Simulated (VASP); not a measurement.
Here is a VASP 6.6.1 calculation.

Contents of INCAR:

```
PREC = Accurate
ENCUT = 520
EDIFF = 1E-7
ISMEAR = 0
SIGMA = 0.1
LREAL = F
LASPH = T
NELM = 60
ALGO = Normal
ISIF = 2
LWAVE = F
LCHARG = F
GGA = PE
NBANDS = 52
```

Contents of KPOINTS:

```
Automatic mesh
0
Gamma
  4 4 4
```

POSCAR

```
NaAu7
1.0
    0.0000000000      4.1617247800      4.1617247800
    4.1617247800      0.0000000000      4.1617247800
    4.1617247800      4.1617247800      0.0000000000
Na Au
1 7
Direct
    0.0000000000      0.0000000000      0.0000000000
    0.5000000000      0.5000000000      0.5000000000
    0.0000000000      0.5000000000      0.0000000000
    0.5000000000      0.0000000000      0.0000000000
    0.0000000000      0.5000000000      0.5000000000
    0.5000000000      0.0000000000      0.5000000000
    0.0000000000      0.0000000000      0.5000000000
    0.5000000000      0.5000000000      0.0000000000
```

Potentials or basis: VASP PAW PBE potentials, release 64 (Na_pv, Au).

Launch:

```sh
$ cat potpaw_PBE.64/Na_pv/POTCAR potpaw_PBE.64/Au/POTCAR > POTCAR
$ mpirun -np 1 vasp_std > vasp.out
```

Problem. What does it give for the band gap on the k mesh?

Solution. Zero (bands 42 and 43 overlap by 0.92 eV).

Problem. Estimate the pressure.

Solution. 1.3 GPa.

Caveat: spin-orbit coupling is left out, which moves the levels of the heavy elements.

Timing: the PBE single point behind this (8 atoms in its input) needed 45 s of wall time on one MPI rank of AMD EPYC 9R45 (Zen 5). The host was shared with other jobs, which can slow a run.
